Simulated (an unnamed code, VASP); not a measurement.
# Two plane-wave programs on MoS2

```
Mo S
1.0
     3.17302    0.00000    0.00000
    -1.58651    2.74792    0.00000
     0.00000    0.00000   12.43590
Mo S
2 4
Direct
  0.33333 0.66667 0.25000
  0.66667 0.33333 0.75000
  0.66667 0.33333 0.37510
  0.66667 0.33333 0.12490
  0.33333 0.66667 0.87510
  0.33333 0.66667 0.62490
```

Alike in both runs: task single point; functional r2SCAN; k mesh 12 × 12 × 2; no spin polarisation.

```csv
,VASP,unnamed code
version,VASP 6.6.1,unnamed code
potentials or method,"VASP PAW PBE potentials, release 64 (Mo_sv, S)","plane waves, PAW"
plane-wave cutoff (eV),520,500
occupations,"gaussian, width 0.01 eV",fixed
valence electrons in the cell,52,52
```

|  | VASP | unnamed code | unnamed code less VASP |
| --- | --- | --- | --- |
| gap on the k mesh at the Fermi level (eV) | 1.05 | 1.04 | -0.011 |

VASP's potentials were made for PBE, not for r2SCAN.

Time and hardware:

- unnamed code: 70 s of wall time on 4 threads of an Intel Xeon Platinum 8488C (Sapphire Rapids), started by `dft run input.yaml --threads 4 --pin off --max-ram 5529MiB --backend cpu --events-out ev --progress --plain --runs-dir out`.

Each run was timed once on a host shared with other jobs, which can slow it. A time includes anything else that the run computed. The unnamed code was a development build. These times show the scale of the cost.
